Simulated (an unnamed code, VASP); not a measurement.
Two plane-wave programs on AlIn2As3

```
Al In As
1.0
    -2.12856    2.12856    9.06006
     2.12856   -2.12856    9.06006
     2.12856    2.12856   -9.06006
Al In As
1 2 3
Cartesian
  0.0000 0.0000 9.0601
  0.0000 0.0000 15.1760
  0.0000 0.0000 2.9441
  2.1286 0.0000 7.7191
  2.1286 0.0000 1.3410
  0.0000 2.1286 4.5300
```

Alike in both runs: functional PBE; k mesh 12 × 12 × 12; occupations gaussian, width 0.01 eV; no spin polarisation.

The unnamed code relaxed the structure, and its values are those at the end. VASP's run is a single point on that final structure, the one shown.

|  | VASP | unnamed code |
| --- | --- | --- |
| version | VASP 6.6.1 | unnamed code |
| potentials or method | VASP PAW PBE potentials, release 64 (Al, In_d, As) | scalar-relativistic, plane waves, PAW |
| plane-wave cutoff (eV) | 520 | 420 |
| valence electrons in the cell | 44 | 74 |

```tsv
	VASP	unnamed code	unnamed code less VASP
gap on the k mesh at the Fermi level (eV)	0.11	0.11	-0.002
least direct gap on the mesh (eV)	0.11	0.11	-0.002
pressure (GPa)	0.1	0.0	-0.07
```

With one functional, cell and mesh, what is left measures potentials, basis and numerics. VASP's potentials hold 44 valence electrons a cell and the unnamed code's 74, so a difference there can come from the potentials and not from the codes.

Run times:

- unnamed code: 259 s of wall time on 1 thread of an Intel Xeon 6975P-C (Granite Rapids), started by `dft run input.yaml --threads 1 --pin off --max-ram 2560MiB --backend cpu --events-out ev --progress --plain --runs-dir out`.

Each run was timed once on a host shared with other jobs, which can slow it. The unnamed code's time covers its whole relaxation, of 4 steps. The unnamed code was a development build.
